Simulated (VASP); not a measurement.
# MnO2 (fluorite type) (Fm-3m) in VASP: notebook

The runs below take MnO2 (fluorite type) through single point, with PBE.

Everything below comes from runs of VASP 6.6.1. Logs are shortened: lines on timing, memory, paths and dates and some standing lists are left out, and cuts for length are marked.

### Step 1. The cell of the first run

The structure is cubic, space group Fm-3m (No. 225). The conventional cell has a = 4.681 Å, b = 4.681 Å, c = 4.681 Å, α = 90.00°, β = 90.00°, γ = 90.00°. Within 2.7 Å of Mn (site symmetry m-3m) lie 8 O at 2.03 Å. Within 2.7 Å of O (site symmetry -43m) lie 4 Mn at 2.03 Å and 6 O at 2.34 Å.

### Step 2. Single point, PBE

INCAR

```
  ALGO = Normal
  EDIFF = 1E-6
  ENCUT = 520
  GGA = PE
  ISIF = 2
  ISMEAR = -1
  LASPH = True
  LCHARG = False
  LREAL = False
  LWAVE = False
  NBANDS = 20
  NELM = 80
  PREC = Accurate
  SIGMA = 0.06122561905347299
```

KPOINTS

```
k-points
0
Gamma
  21 21 21
```

POSCAR

```
MnO2
1.0
    0.0000000000      2.3402932454      2.3402932454
    2.3402932454      0.0000000000      2.3402932454
    2.3402932454      2.3402932454      0.0000000000
Mn O
1 2
Direct
    0.0000000000      0.0000000000      0.0000000000
    0.2500000000      0.2500000000      0.2500000000
    0.7500000000      0.7500000000      0.7500000000
```

Potentials or basis: VASP PAW PBE potentials, release 64 (Mn_pv, O).

Run with:

```console
$ cat potpaw_PBE.64/Mn_pv/POTCAR potpaw_PBE.64/O/POTCAR > POTCAR
$ mpirun -np 1 vasp_std > vasp.out
```

OUTCAR:

```text
EDIFF = 1E-6
   ENCUT = 520
   GGA = PE
   ISIF = 2
   ISMEAR = -1
   LASPH = True
   LREAL = False
   NELM = 80
   PREC = Accurate

 ion  position               nearest neighbor table
   1  0.000  0.000  0.000-   3 2.03   3 2.03   3 2.03   2 2.03   3 2.03   2 2.03   2 2.03   2 2.03

   2  0.250  0.250  0.250-   1 2.03   1 2.03   1 2.03   1 2.03
   3  0.750  0.750  0.750-   1 2.03   1 2.03   1 2.03   1 2.03

  LATTYP: Found a face centered cubic cell.
 ALAT       =     4.6805864908

  Lattice vectors:

 A1 = (   0.0000000000,   2.3402932454,   2.3402932454)
 A2 = (   2.3402932454,   0.0000000000,   2.3402932454)
 A3 = (   2.3402932454,   2.3402932454,   0.0000000000)

Analysis of symmetry for initial positions (statically):
=====================================================================
 Subroutine PRICEL returns:
 Original cell was already a primitive cell.

 Routine SETGRP: Setting up the symmetry group for a
 face centered cubic supercell.

 Subroutine GETGRP returns: Found 48 space group operations
 (whereof 48 operations were pure point group operations)
 out of a pool of 48 trial point group operations.

The static configuration has the point symmetry O_h .

Analysis of symmetry for dynamics (positions and initial velocities):
=====================================================================
 Subroutine PRICEL returns:
 Original cell was already a primitive cell.

 Routine SETGRP: Setting up the symmetry group for a
 face centered cubic supercell.

 Subroutine GETGRP returns: Found 48 space group operations
 (whereof 48 operations were pure point group operations)
 out of a pool of 48 trial point group operations.

The dynamic configuration has the point symmetry O_h .

 Subroutine INISYM returns: Found 48 space group operations
 (whereof 48 operations are pure point group operations),
 and found     1 'primitive' translations

----------------------------------------------------------------------------------------

                                     Primitive cell

  volume of cell :      25.6354

  direct lattice vectors                    reciprocal lattice vectors
     0.000000000  2.340293245  2.340293245    -0.213648440  0.213648440  0.213648440
     2.340293245  0.000000000  2.340293245     0.213648440 -0.213648440  0.213648440
[... 76 lines left out ...]
   NGXF,Y,Z  is equivalent  to a cutoff of  28.13, 28.13, 28.13 a.u.
 SYSTEM =  unknown system
   PREC   = accura    normal or accurate (medium, high low for compatibility)
   ISTART =      0    job   : 0-new  1-cont  2-samecut
   ICHARG =      2    charge: 1-file 2-atom 10-const
   ISPIN  =      1    spin polarized calculation?
   LNONCOLLINEAR =      F non collinear calculations
   LSORBIT =      F    spin-orbit coupling
   LASPH  =      T    aspherical Exc in radial PAW
   ENCUT  =  520.0 eV  38.22 Ry    6.18 a.u.   6.15  6.15  6.15*2*pi/ulx,y,z
   NELM   =     80;   NELMIN=  2; NELMDL= -5     # of ELM steps
   EDIFF  = 0.1E-05   stopping-criterion for ELM
   LREAL  =      F    real-space projection
   EDIFFG = 0.1E-04   stopping-criterion for IOM
   NSW    =      0    number of steps for IOM
   IBRION =     -1    ionic relax: 0-MD 1-quasi-New 2-CG
   NFREE  =      0    steps in history (QN), initial steepest desc. (CG)
   ISIF   =      2    stress and relaxation
   ISYM   =      2    0-nonsym 1-usesym 2-fastsym
   POTIM  = 0.5000    time-step for ionic-motion
   TEBEG  =    0.0;   TEEND  =   0.0 temperature during run
   PSTRESS=    0.0 pullay stress
   NELECT =      25.0000    total number of electrons
   NUPDOWN=      -1.0000    fix difference up-down
   EMIN   =  10.00;   EMAX   =-10.00  energy-range for DOS
   EFERMI =   0.00;   METHOD = LEGACY
   ISMEAR =    -1;   SIGMA  =   0.06  broadening in eV -4-tet -1-fermi 0-gaus
   EFERMI_NEDOS =   21; number of points for ismear=-14 and -15
   IALGO  =     38    algorithm
   IMIX   =      4    mixing-type and parameters
     AMIX     =   0.40;   BMIX     =  1.00
     AMIX_MAG =   1.60;   BMIX_MAG =  1.00
  volume/ion in A,a.u.               =       8.55        57.67
  Fermi-wavevector in a.u.,A,eV,Ry     =   1.623459  3.067892 35.859758  2.635618
  Thomas-Fermi vector in A             =   2.716905
   LORBIT       =      0    0 simple, 1 ext, 2 COOP (PROOUT), +10 PAW based schemes
   GGA     = PE    functional components
   LHFCALC =     F    Hartree Fock is set to
   AEXX    =    0.0000 exact exchange contribution
   IVDW    =     0    specifies the selected vdW correction
   LEPSILON=     F    determine dielectric tensor
   LRPA    =     F    only Hartree local field effects (RPA)
 non-spin polarized calculation
  energy-cutoff  :      520.00
  volume of cell :       25.64
 maximum number of plane-waves:       702
 NGX is ok and might be reduce to    28
   NGX = 13   NGY = 13   NGZ = 13

 number of electron      24.9999994 magnetization

 Free energy of the ion-electron system (eV)
  ---------------------------------------------------
  ext. energy  EPLUGINS =         0.00000000
  ---------------------------------------------------
  free energy    TOTEN  =       -22.10519005 eV

  energy without entropy =      -22.04292627  energy(sigma->0) =      -22.07405816

 E-fermi :   6.5567     XC(G=0): -12.6567

 val. band max:        6.5548893412   @ k =   0.4286   0.3333   0.0476
 cond. band min:       6.5568520276   @ k =  -0.3810   0.4286   0.0952
 fundamental gap:      0.0019626864
 Fermi energy:         6.5566501367

 k-point     1 :       0.0000    0.0000    0.0000
  band No.  band energies     occupation
      1     -41.9756      2.00000
      2     -41.9756      2.00000
      3     -41.9756      2.00000
      4     -14.1386      2.00000
      5      -9.5834      2.00000
      6       0.0848      2.00000
[... 541 lines left out ...]
     19      24.0955      0.00000
     20      24.1113      0.00000

 [... further k-points ...]
[... 5 lines left out ...]
  --------------------------------------------------------------------------------------
  -------------------------------------------------------------------------------------
  Total       -1.4520724     -1.4520724     -1.4520724      0.0000000      0.0000000      0.0000000
  in kB      -90.7523788    -90.7523788    -90.7523788      0.0000000      0.0000000      0.0000000
  external PRESSURE =     -90.7523788 kB  Pullay stress =       0.0000000 kB

 VOLUME and BASIS-vectors are now :
 -----------------------------------------------------------------------------
  energy-cutoff  :      520.00
  volume of cell :       25.64
      direct lattice vectors                 reciprocal lattice vectors
     0.000000000  2.340293245  2.340293245    -0.213648440  0.213648440  0.213648440
     2.340293245  0.000000000  2.340293245     0.213648440 -0.213648440  0.213648440
     2.340293245  2.340293245  0.000000000     0.213648440  0.213648440 -0.213648440

 POSITION                                       TOTAL-FORCE (eV/Angst)
 -----------------------------------------------------------------------------------
      0.00000      0.00000      0.00000        -0.000000     -0.000000     -0.000000
      1.17015      1.17015      1.17015         0.000000     -0.000000     -0.000000
      3.51044      3.51044      3.51044         0.000000      0.000000      0.000000
 -----------------------------------------------------------------------------------
    total drift:                               -0.000000     -0.000000      0.000000

  FREE ENERGIE OF THE ION-ELECTRON SYSTEM (eV)
  ---------------------------------------------------
  free  energy   TOTEN  =       -22.1051900471 eV

  energy  without entropy=      -22.0429262744  energy(sigma->0) =      -22.07405816
```

OSZICAR:

```text
N       E                     dE             d eps       ncg     rms          rms(c)
DAV:   1     0.242648698159E+03    0.24265E+03   -0.14282E+04 11480   0.148E+03
DAV:   2    -0.151171887756E+02   -0.25777E+03   -0.24470E+03 12092   0.411E+02
DAV:   3    -0.303728476715E+02   -0.15256E+02   -0.15104E+02 13000   0.107E+02
DAV:   4    -0.305263527849E+02   -0.15351E+00   -0.15342E+00 12252   0.115E+01
DAV:   5    -0.305276883324E+02   -0.13355E-02   -0.13355E-02 12760   0.110E+00    0.264E+01
DAV:   6    -0.383141285544E+02   -0.77864E+01   -0.24567E+02 13268   0.936E+01    0.508E+01
DAV:   7    -0.232026183017E+02    0.15112E+02   -0.12911E+02 11800   0.999E+01    0.101E+01
DAV:   8    -0.221241481925E+02    0.10785E+01   -0.54650E+00 12232   0.178E+01    0.241E+00
DAV:   9    -0.221105576297E+02    0.13591E-01   -0.16831E-01 12340   0.322E+00    0.118E+00
DAV:  10    -0.221081646003E+02    0.23930E-02   -0.11415E-01 11672   0.290E+00    0.512E-01
DAV:  11    -0.221062408502E+02    0.19238E-02   -0.48851E-03 12224   0.724E-01    0.303E-01
DAV:  12    -0.221052037697E+02    0.10371E-02   -0.51320E-03 12604   0.682E-01    0.452E-02
DAV:  13    -0.221052356160E+02   -0.31846E-04   -0.69746E-04 14472   0.156E-01    0.784E-02
DAV:  14    -0.221051949437E+02    0.40672E-04   -0.55873E-04 12512   0.183E-01    0.303E-02
DAV:  15    -0.221051899424E+02    0.50013E-05   -0.45288E-05 12372   0.411E-02    0.416E-03
DAV:  16    -0.221051900471E+02   -0.10461E-06   -0.32499E-06 10272   0.156E-02
   1 F= -.22105190E+02 E0= -.22074058E+02  d E =-.622638E-01
```

It took 1.9 min on 1 thread of AMD EPYC 9R45 (Zen 5), shared host; peak memory 0.23 GiB.

What came out:

```yaml
Free_energy: -22.1052 eV
Pressure: -9.1 GPa
```

Caveat: an odd number of electrons without spin polarisation forces a metal; a magnetic or distorted state may lie lower; the run has no spin polarisation; semilocal functionals often make such compounds metallic where correlation or magnetic order opens a gap, which also shifts bond lengths. With open d or f shells a metallic result of PBE can be an artefact of self-interaction; +U or a hybrid may open a gap.

### Step 3. Single point, PBE

INCAR

```
SYSTEM = MnO2
  PREC = Accurate
  ENCUT = 520
  EDIFF = 1E-7
  ISMEAR = -1
  SIGMA = 0.06122561905347299
  LREAL = .False.
  LASPH = .True.
  NELM = 80
  ALGO = Normal
  ISIF = 2
  LWAVE = .False.
  LCHARG = .False.
  GGA = PE
  NBANDS = 20
```

KPOINTS

```
regular mesh
0
Gamma
  21 21 21
  0 0 0
```

POSCAR is that of step 2.

Potentials or basis: VASP PAW PBE potentials, release 64 (Mn_pv, O).

Run with:

```console
$ cat potpaw_PBE.64/Mn_pv/POTCAR potpaw_PBE.64/O/POTCAR > POTCAR
$ mpirun -np 1 vasp_std > vasp.out
```

OUTCAR:

```text
SYSTEM = MnO2
   PREC = Accurate
   ENCUT = 520
   EDIFF = 1E-7
   ISMEAR = -1
   LREAL = .False.
   LASPH = .True.
   NELM = 80
   ISIF = 2
   GGA = PE

 ion  position               nearest neighbor table
   1  0.000  0.000  0.000-   3 2.03   3 2.03   3 2.03   2 2.03   3 2.03   2 2.03   2 2.03   2 2.03

   2  0.250  0.250  0.250-   1 2.03   1 2.03   1 2.03   1 2.03
   3  0.750  0.750  0.750-   1 2.03   1 2.03   1 2.03   1 2.03

  LATTYP: Found a face centered cubic cell.
 ALAT       =     4.6805864908

  Lattice vectors:

 A1 = (   0.0000000000,   2.3402932454,   2.3402932454)
[... 193 lines left out ...]
      6       0.0849      2.00000
[... 541 lines left out ...]
     19      24.0955      0.00000
     20      24.1113      0.00000

 [... further k-points ...]
[... 5 lines left out ...]
  --------------------------------------------------------------------------------------
  -------------------------------------------------------------------------------------
  Total       -1.4636886     -1.4636886     -1.4636886      0.0000000     -0.0000000      0.0000000
  in kB      -91.4783764    -91.4783764    -91.4783764      0.0000000     -0.0000000      0.0000000
  external PRESSURE =     -91.4783764 kB  Pullay stress =       0.0000000 kB

 VOLUME and BASIS-vectors are now :
 -----------------------------------------------------------------------------
  energy-cutoff  :      520.00
  volume of cell :       25.64
      direct lattice vectors                 reciprocal lattice vectors
     0.000000000  2.340293245  2.340293245    -0.213648440  0.213648440  0.213648440
     2.340293245  0.000000000  2.340293245     0.213648440 -0.213648440  0.213648440
     2.340293245  2.340293245  0.000000000     0.213648440  0.213648440 -0.213648440

 POSITION                                       TOTAL-FORCE (eV/Angst)
 -----------------------------------------------------------------------------------
      0.00000      0.00000      0.00000        -0.000000      0.000000      0.000000
      1.17015      1.17015      1.17015         0.000000      0.000000      0.000000
      3.51044      3.51044      3.51044        -0.000000     -0.000000     -0.000000
 -----------------------------------------------------------------------------------
    total drift:                               -0.000000     -0.000000      0.000000

  FREE ENERGIE OF THE ION-ELECTRON SYSTEM (eV)
  ---------------------------------------------------
  free  energy   TOTEN  =       -22.1051901055 eV

  energy  without entropy=      -22.0429251057  energy(sigma->0) =      -22.07405761
```

stdout:

```text
POSCAR found type information on POSCAR MnO
 POSCAR found :  2 types and       3 ions
 scaLAPACK will be used
 LDA part: xc-table for (Slater+PW92), standard interpolation
 POSCAR, INCAR and KPOINTS ok, starting setup
 FFT: planning ... GRIDC
 FFT: planning ... GRID_SOFT
 FFT: planning ... GRID
 WAVECAR not read
 entering main loop
```

It took 2.1 min on 1 thread of AMD EPYC 9R45 (Zen 5), shared host; peak memory 0.23 GiB.

What came out:

```
Free energy : -22.1052 eV
Pressure    : -9.1 GPa
```

Levels at points of the mesh, in eV from the Fermi level:
| k point | band 11 | band 12 | band 13 | band 14 | band 15 | band 16 |
| --- | --- | --- | --- | --- | --- | --- |
| (0.00, 0.00, 0.00) | -1.26 | -0.75 | -0.75 | 2.86 | 2.86 | 2.86 |

Caveat: an odd number of electrons without spin polarisation forces a metal; a magnetic or distorted state may lie lower; the run has no spin polarisation; semilocal functionals often make such compounds metallic where correlation or magnetic order opens a gap, which also shifts bond lengths. Spin polarisation is off, so any magnetic state and its effect on volume and gap are missing.

### Step 4. Single point, PBE

This run uses another cell than the first one, of 8.71 Å³/atom, 1.019 times its volume.

INCAR

```
SYSTEM = MnO2
  ALGO = Normal
  EDIFF = 1E-6
  ENCUT = 520
  GGA = PE
  ISIF = 2
  ISMEAR = -1
  LASPH = .TRUE.
  LCHARG = .FALSE.
  LREAL = .FALSE.
  LWAVE = .FALSE.
  NBANDS = 20
  NELM = 60
  PREC = Accurate
  SIGMA = 0.06122561905347299
```

KPOINTS

```
k-points
0
G
  21 21 21
  0 0 0
```

POSCAR

```
MnO2
1.0
    0.0000000000      2.3551999737      2.3551999737
    2.3551999737      0.0000000000      2.3551999737
    2.3551999737      2.3551999737      0.0000000000
Mn O
1 2
Direct
    0.0000000000      0.0000000000      0.0000000000
    0.2500000000      0.2500000000      0.2500000000
    0.7500000000      0.7500000000      0.7500000000
```

Run with:

```console
$ cat potpaw_PBE.64/Mn_pv/POTCAR potpaw_PBE.64/O/POTCAR > POTCAR
$ mpirun -np 1 vasp_std > vasp.out
```

Wall time 2 min (1 thread of AMD EPYC 9R45 (Zen 5), shared host); peak memory 0.23 GiB.

The run converged. Its results:

```
Free energy : -22.0713 eV
Pressure    : -13.3 GPa
```

Levels at points of the mesh, in eV from the Fermi level:
| k point | band 11 | band 12 | band 13 | band 14 | band 15 | band 16 |
| --- | --- | --- | --- | --- | --- | --- |
| (0.00, 0.00, 0.00) | -1.23 | -0.72 | -0.72 | 2.79 | 2.79 | 2.79 |

Caveat: an odd number of electrons without spin polarisation forces a metal; a magnetic or distorted state may lie lower; the run has no spin polarisation; semilocal functionals often make such compounds metallic where correlation or magnetic order opens a gap, which also shifts bond lengths. With open d or f shells a metallic result of PBE can be an artefact of self-interaction; +U or a hybrid may open a gap.
